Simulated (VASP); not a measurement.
Wanted: the native input for a VASP 6.6.1 run.

```yaml
Task: single point
Functional: PBEsol
Dispersion: D4
Potentials_or_basis: VASP PAW PBE potentials, release 64 (Ir)
Cutoff: 500 eV
k_mesh: 8 × 8 × 8
Occupations: gaussian, width 0.1 eV
Spin: no spin polarisation
Dipole_correction: no
Further_INCAR_settings: ALGO = Normal; EDIFF = 1e-06; NBANDS = 10
```

The structure of Ir lies in POSCAR:

```
Ir
1.0
    0.0000000000      1.9150000000      1.9150000000
    1.9150000000      0.0000000000      1.9150000000
    1.9150000000      1.9150000000      0.0000000000
Ir
1
Direct
    0.0000000000      0.0000000000      0.0000000000
```

One way to write it, as run:

INCAR

```
SYSTEM = Ir
PREC     = Accurate       ! precision mode
ENCUT    = 500            ! plane-wave cutoff, eV
EDIFF    = 1E-6           ! SCF threshold, eV
ISMEAR   = 0              ! smearing method
SIGMA    = 0.1            ! smearing width, eV
LREAL    = .FALSE.        ! projectors in reciprocal space
LASPH    = .TRUE.         ! aspherical terms in the spheres
NELM     = 120            ! most SCF steps
ALGO     = Normal         ! electronic algorithm
ISIF     = 2              ! what is computed and relaxed
LWAVE    = .FALSE.        ! write WAVECAR
LCHARG   = .TRUE.         ! write CHGCAR
GGA      = PS             ! functional
IVDW     = 13             ! dispersion correction
LELF     = .TRUE.         ! ELF
LVHAR    = .TRUE.       
NBANDS   = 10             ! bands
GGA_COMPAT= .FALSE.
```

KPOINTS

```
regular mesh
0
G
  8 8 8
  0 0 0
```

Potentials or basis: VASP PAW PBE potentials, release 64 (Ir).

Run with:

```sh
$ cat potpaw_PBE.64/Ir/POTCAR > POTCAR
$ mpirun -np 1 vasp_std > vasp.out
```

Results of the run:

```json
{
 "Pressure": "-2.9 GPa",
 "Band gap on the k mesh": "zero (an odd number of electrons rules out a gap without spin polarisation)",
 "Dispersion energy per atom": "-0.542 eV"
}
```

Caveat: the PAW data sets were made with another functional, which shifts forces and pressure a little; spin-orbit coupling is left out, which moves the levels of the heavy elements.

Wall time 5 s on 1 thread of Intel(R) Xeon(R) Processor (Emerald Rapids) (shared host), peak memory 0.13 GiB.
